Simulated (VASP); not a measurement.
# Tl2Se (P3m1) in VASP: relaxation of cell and atoms with PBE

Aim: the relaxation of cell and atoms of Tl2Se with PBE.

Program: VASP 6.6.1. These are calculated values, not measurements. Logs are shortened: lines on timing, memory, paths and dates and some standing lists are left out, and cuts for length are marked.

## 1. The cell of the first run

The structure is trigonal, space group P3m1 (No. 156). Conventional cell: a = 4.060 Å, b = 4.060 Å, c = 7.103 Å, α = 90.00°, β = 90.00°, γ = 120.00°. Within 4.1 Å of Tl (site symmetry 3m) lie 9 Tl at 3.06 to 4.06 Å and 2 Se at 3.13 to 3.98 Å. Within 4.1 Å of Tl (site symmetry 3m) lie 9 Tl at 3.06 to 4.06 Å and 3 Se at 3.08 Å. Se (site symmetry 3m) has 5 Tl at 3.08 to 3.98 Å and 6 Se at 4.06 Å within 4.1 Å.

The cell was generated, and may not be a known phase.

## 2. Relaxation of cell and atoms, PBE

Input file INCAR:

```
SYSTEM = Tl2Se
PREC     = Accurate       ! precision mode
ENCUT    = 500            ! plane-wave cutoff, eV
EDIFF    = 1E-7           ! SCF threshold, eV
ISMEAR   = 0              ! smearing method
SIGMA    = 0.15           ! smearing width, eV
LREAL    = .FALSE.        ! projectors in reciprocal space
LASPH    = .TRUE.         ! aspherical terms in the spheres
NELM     = 120            ! most SCF steps
ALGO     = Normal         ! electronic algorithm
ISIF     = 3              ! what is computed and relaxed
LWAVE    = .FALSE.        ! write WAVECAR
LCHARG   = .FALSE.        ! write CHGCAR
GGA      = PE             ! functional
IBRION   = 2              ! ionic algorithm
NSW      = 36             ! ionic steps
EDIFFG   = -0.08          ! ionic threshold
GGA_COMPAT= .FALSE.      
NELMIN   = 4
```

Input file KPOINTS:

```
Automatic mesh
0
G
  4 4 2
  0 0 0
```

Input file POSCAR:

```
Tl2Se
1.0
    4.0596306400      0.0000000000      0.0000000000
   -2.0298153200      3.5157432700      0.0000000000
    0.0000000000      0.0000000000      7.1032153800
Tl Se
2 1
Direct
    0.0000000000      0.0000000000      0.9718355900
    0.3333333300      0.6666666700      0.6940818000
    0.0000000000      0.0000000000      0.4118411400
```

Potentials or basis: VASP PAW PBE potentials, release 64 (Tl_d, Se).

Started as:

```sh
$ cat potpaw_PBE.64/Tl_d/POTCAR potpaw_PBE.64/Se/POTCAR > POTCAR
$ mpirun -np 1 vasp_std > vasp.out
```

OUTCAR:

```text
SYSTEM = Tl2Se
   PREC = Accurate
   ENCUT = 500
   EDIFF = 1E-7
   ISMEAR = 0
   LREAL = .FALSE.
   LASPH = .TRUE.
   NELM = 120
   ISIF = 3
   GGA = PE
   IBRION = 2
   NSW = 36
   EDIFFG = -0.08
   NELMIN = 4

 ion  position               nearest neighbor table
   1  0.000  0.000  0.972-   2 3.06   2 3.06   2 3.06   3 3.13
   2  0.333  0.667  0.694-   1 3.06   1 3.06   1 3.06   3 3.08   3 3.08   3 3.08
   3  0.000  0.000  0.412-   2 3.08   2 3.08   2 3.08   1 3.13

  LATTYP: Found a hexagonal cell.
 ALAT       =     4.0596306400
 C/A-ratio  =     1.7497196198

  Lattice vectors:

 A1 = (   4.0596306400,   0.0000000000,   0.0000000000)
 A2 = (  -2.0298153200,   3.5157432700,   0.0000000000)
 A3 = (   0.0000000000,   0.0000000000,   7.1032153800)

Analysis of symmetry for initial positions (statically):
=====================================================================
 Subroutine PRICEL returns:
 Original cell was already a primitive cell.

 Routine SETGRP: Setting up the symmetry group for a
 hexagonal supercell.

 Subroutine GETGRP returns: Found  6 space group operations
 (whereof  6 operations were pure point group operations)
 out of a pool of 24 trial point group operations.

The static configuration has the point symmetry C_3v.

Analysis of symmetry for dynamics (positions and initial velocities):
=====================================================================
 Subroutine PRICEL returns:
 Original cell was already a primitive cell.

 Routine SETGRP: Setting up the symmetry group for a
 hexagonal supercell.

 Subroutine GETGRP returns: Found  6 space group operations
 (whereof  6 operations were pure point group operations)
 out of a pool of 24 trial point group operations.

The dynamic configuration has the point symmetry C_3v.

 Subroutine INISYM returns: Found  6 space group operations
 (whereof  6 operations are pure point group operations),
 and found     1 'primitive' translations

----------------------------------------------------------------------------------------

                                     Primitive cell

  volume of cell :     101.3815

  direct lattice vectors                    reciprocal lattice vectors
     4.059630640  0.000000000  0.000000000     0.246327828  0.142217438  0.000000000
    -2.029815320  3.515743270  0.000000000     0.000000000  0.284434876  0.000000000
     0.000000000  0.000000000  7.103215380     0.000000000  0.000000000  0.140781315

  length of vectors
     4.059630640  4.059630645  7.103215380     0.284434876  0.284434876  0.140781315

  position of ions in fractional coordinates (direct lattice)
     0.000000000  0.000000000  0.971835590
     0.333333330  0.666666670  0.694081800
     0.000000000  0.000000000  0.411841140

  ion indices of the primitive-cell ions
   primitive index   ion index
                 1           1
                 2           2
                 3           3

----------------------------------------------------------------------------------------

 KPOINTS: Automatic mesh

Automatic generation of k-mesh.
 Grid dimensions read from file:
 generate k-points for:    4    4    2

 Generating k-lattice:

  Cartesian coordinates                     Fractional coordinates (reciprocal lattice)
     0.061581957  0.035554359  0.000000000     0.250000000 -0.000000000  0.000000000
     0.000000000  0.071108719  0.000000000     0.000000000  0.250000000  0.000000000
     0.000000000  0.000000000  0.070390657     0.000000000  0.000000000  0.500000000

  Length of vectors
     0.071108719  0.071108719  0.070390657

  Shift w.r.t. Gamma in fractional coordinates (k-lattice)
     0.000000000  0.000000000  0.000000000

 Subroutine IBZKPT returns following result:
 ===========================================

 Found      8 irreducible k-points:

 Following reciprocal coordinates:
            Coordinates               Weight
  0.000000  0.000000  0.000000      1.000000
  0.250000 -0.000000  0.000000      6.000000
  0.500000 -0.000000  0.000000      3.000000
  0.250000  0.250000  0.000000      6.000000
  0.000000  0.000000  0.500000      1.000000
  0.250000 -0.000000  0.500000      6.000000
  0.500000 -0.000000  0.500000      3.000000
  0.250000  0.250000  0.500000      6.000000
   k-points           NKPTS =      8   k-points in BZ     NKDIM =      8   number of bands    NBANDS=     20
   number of dos      NEDOS =    301   number of ions     NIONS =      3
   total plane-waves  NPLWV =  48600
   dimension x,y,z NGX =    30 NGY =   30 NGZ =   54
   dimension x,y,z NGXF=    60 NGYF=   60 NGZF=  108
   ions per type =               2   1
   NGX,Y,Z   is equivalent  to a cutoff of  12.29, 12.29, 12.64 a.u.
   NGXF,Y,Z  is equivalent  to a cutoff of  24.57, 24.57, 25.28 a.u.
 SYSTEM =  Tl2Se
   PREC   = accura    normal or accurate (medium, high low for compatibility)
   ISTART =      0    job   : 0-new  1-cont  2-samecut
   ICHARG =      2    charge: 1-file 2-atom 10-const
   ISPIN  =      1    spin polarized calculation?
   LNONCOLLINEAR =      F non collinear calculations
   LSORBIT =      F    spin-orbit coupling
   LASPH  =      T    aspherical Exc in radial PAW
   ENCUT  =  500.0 eV  36.75 Ry    6.06 a.u.   7.40  7.40 12.95*2*pi/ulx,y,z
   NELM   =    120;   NELMIN=  4; NELMDL= -5     # of ELM steps
   EDIFF  = 0.1E-06   stopping-criterion for ELM
   LREAL  =      F    real-space projection
   EDIFFG = -.8E-01   stopping-criterion for IOM
   NSW    =     36    number of steps for IOM
   IBRION =      2    ionic relax: 0-MD 1-quasi-New 2-CG
   NFREE  =      1    steps in history (QN), initial steepest desc. (CG)
   ISIF   =      3    stress and relaxation
   ISYM   =      2    0-nonsym 1-usesym 2-fastsym
   POTIM  = 0.5000    time-step for ionic-motion
   TEBEG  =    0.0;   TEEND  =   0.0 temperature during run
   PSTRESS=    0.0 pullay stress
   NELECT =      32.0000    total number of electrons
   NUPDOWN=      -1.0000    fix difference up-down
   EMIN   =  10.00;   EMAX   =-10.00  energy-range for DOS
   EFERMI =   0.00;   METHOD = LEGACY
   ISMEAR =     0;   SIGMA  =   0.15  broadening in eV -4-tet -1-fermi 0-gaus
   EFERMI_NEDOS =   21; number of points for ismear=-14 and -15
   IALGO  =     38    algorithm
   IMIX   =      4    mixing-type and parameters
     AMIX     =   0.40;   BMIX     =  1.00
     AMIX_MAG =   1.60;   BMIX_MAG =  1.00
  volume/ion in A,a.u.               =      33.79       228.05
  Fermi-wavevector in a.u.,A,eV,Ry     =   1.114650  2.106383 16.904492  1.242445
  Thomas-Fermi vector in A             =   2.251247
   LORBIT       =      0    0 simple, 1 ext, 2 COOP (PROOUT), +10 PAW based schemes
   GGA     = PE    functional components
   LHFCALC =     F    Hartree Fock is set to
   AEXX    =    0.0000 exact exchange contribution
   IVDW    =     0    specifies the selected vdW correction
   LEPSILON=     F    determine dielectric tensor
   LRPA    =     F    only Hartree local field effects (RPA)
 conjugate gradient relaxation of ions
 non-spin polarized calculation
 Gauss-broadening in eV      SIGMA  =   0.15
  energy-cutoff  :      500.00
  volume of cell :      101.38
 maximum number of plane-waves:      2599
 NGX is ok and might be reduce to    30

--------------------------------------- Ionic step        1  -------------------------------------------

 number of electron      32.0000000 magnetization

 Free energy of the ion-electron system (eV)
  ---------------------------------------------------
  ext. energy  EPLUGINS =         0.00000000
  ---------------------------------------------------
  free energy    TOTEN  =        -7.53433389 eV

  energy without entropy =       -7.49841581  energy(sigma->0) =       -7.51637485

------------------------ aborting loop because EDIFF is reached ----------------------------------------

  FORCE on cell =-STRESS in cart. coord.  units (eV):
  Direction    XX          YY          ZZ          XY          YZ          ZX
  --------------------------------------------------------------------------------------
  -------------------------------------------------------------------------------------
  Total        1.4666986      1.4666986     -1.0821249      0.0000000     -0.0000000      0.0000000
  in kB       23.1788989     23.1788990    -17.1013079      0.0000000     -0.0000000      0.0000000
  external PRESSURE =       9.7521633 kB  Pullay stress =       0.0000000 kB
[... 92 lines left out ...]
  FREE ENERGIE OF THE ION-ELECTRON SYSTEM (eV)
  ---------------------------------------------------
  free  energy   TOTEN  =        -8.3048364958 eV

  energy  without entropy=       -8.2839215874  energy(sigma->0) =       -8.29437904

[... ionic steps 4 to 10 ...]

--------------------------------------- Ionic step       11  -------------------------------------------

 number of electron      32.0000013 magnetization

------------------------ aborting loop because EDIFF is reached ----------------------------------------

  FORCE on cell =-STRESS in cart. coord.  units (eV):
  Direction    XX          YY          ZZ          XY          YZ          ZX
  --------------------------------------------------------------------------------------
  -------------------------------------------------------------------------------------
  Total        0.1417609      0.1417609     -0.0180940      0.0000000      0.0000000     -0.0000000
  in kB        1.9559722      1.9559722     -0.2496557      0.0000000      0.0000000     -0.0000000
  external PRESSURE =       1.2207629 kB  Pullay stress =       0.0000000 kB
[... 59 lines left out ...]
  energy  without entropy=       -8.3680580037  energy(sigma->0) =       -8.37663306

--------------------------------------- Ionic step       13  -------------------------------------------

 number of electron      32.0000008 magnetization

 Free energy of the ion-electron system (eV)
  ---------------------------------------------------
  ext. energy  EPLUGINS =         0.00000000
  ---------------------------------------------------
  free energy    TOTEN  =        -8.38666528 eV

  energy without entropy =       -8.36958790  energy(sigma->0) =       -8.37812659

 E-fermi :   2.6892     XC(G=0):  -8.0660

 val. band max:        2.6865543438   @ k =   0.2500  -0.0000   0.0000
 cond. band min:       2.9909827529   @ k =   0.5000  -0.0000   0.5000
 fundamental gap:      0.3044284091
 Fermi energy:         2.6891868092

 k-point     1 :       0.0000    0.0000    0.0000
  band No.  band energies     occupation
      1      -9.9415      2.00000
      2      -9.0108      2.00000
      3      -9.0108      2.00000
      4      -8.8808      2.00000
      5      -8.8808      2.00000
      6      -8.7862      2.00000
[... 12 lines left out ...]
     19       7.1922      0.00000
[... 190 lines left out ...]
  FREE ENERGIE OF THE ION-ELECTRON SYSTEM (eV)
  ---------------------------------------------------
  free  energy   TOTEN  =        -8.3866652826 eV

  energy  without entropy=       -8.3695879021  energy(sigma->0) =       -8.37812659

 reached required accuracy - stopping structural energy minimisation
```

It took 4.9 min on 1 thread of Intel Xeon 8481C, shared host; peak memory 0.22 GiB.

Results:

| Property | Result |
| --- | --- |
| Free energy | -8.3867 eV |
| Relaxed volume | 38.99 Å³/atom |
| Relaxed cell | a = 4.346 Å, b = 4.346 Å, c = 7.150 Å, α = 90.00°, β = 90.00°, γ = 120.00° |
| Space group after relaxing (to 0.1 Å) | P3m1 (No. 156) |
| Energy gained by relaxing | 284.1 meV/atom |
| Ionic steps | 13 |
| Pressure after relaxing | 0.1 GPa |
| Largest force after relaxing | 0.045 eV/Å |
| Band gap on the k mesh | zero (bands 16 and 17 overlap by 0.21 eV) |

Forces on the atoms (eV/Å):
```
Tl   0.000  0.000  0.027
Tl   0.000  0.000 -0.045
Se   0.000  0.000  0.018
```

Step by step:
```csv
step,energy change (eV),largest force (eV/Å),pressure (GPa),volume (Å³)
1,0.0000,2.2581,0.98,101.38
2,-0.4039,1.7921,0.38,104.37
3,-0.7705,0.2660,1.70,112.96
4,-0.7880,0.0274,1.40,111.77
5,-0.8255,0.1726,-0.44,120.86
6,-0.8276,0.1464,-0.13,118.99
7,-0.8313,0.1423,-0.09,118.55
8,-0.8401,0.1364,0.03,117.19
9,-0.8427,0.2148,0.45,114.40
10,-0.8448,0.1803,0.23,115.63
11,-0.8480,0.1302,0.12,116.12
12,-0.8509,0.0771,-0.09,117.16
13,-0.8523,0.0448,0.05,116.98
```

Final structure:
```cif
data_structure
_symmetry_space_group_name_H-M 'P 1'
_symmetry_Int_Tables_number 1
_cell_length_a 4.3464
_cell_length_b 4.3464
_cell_length_c 7.1502
_cell_angle_alpha 90.000
_cell_angle_beta 90.000
_cell_angle_gamma 120.000
_cell_volume 116.98
loop_
_atom_site_label
_atom_site_type_symbol
_atom_site_fract_x
_atom_site_fract_y
_atom_site_fract_z
_atom_site_occupancy
Tl1 Tl 0.00000 0.00000 0.02349 1
Tl2 Tl 0.33333 0.66667 0.62863 1
Se1 Se 0.00000 0.00000 0.42564 1
```

Caveat: the k points lie up to 0.44 Å⁻¹ apart in the final cell; the volume moved by over 15 % at a fixed basis, so the end points are rough; spin-orbit coupling is left out, which moves the levels of the heavy elements; the relaxation stopped at a loose force limit of 0.08 eV/Å, so its end isn't a converged minimum.

The gap in the log of VASP goes by the Fermi energy; the results here count the filled bands.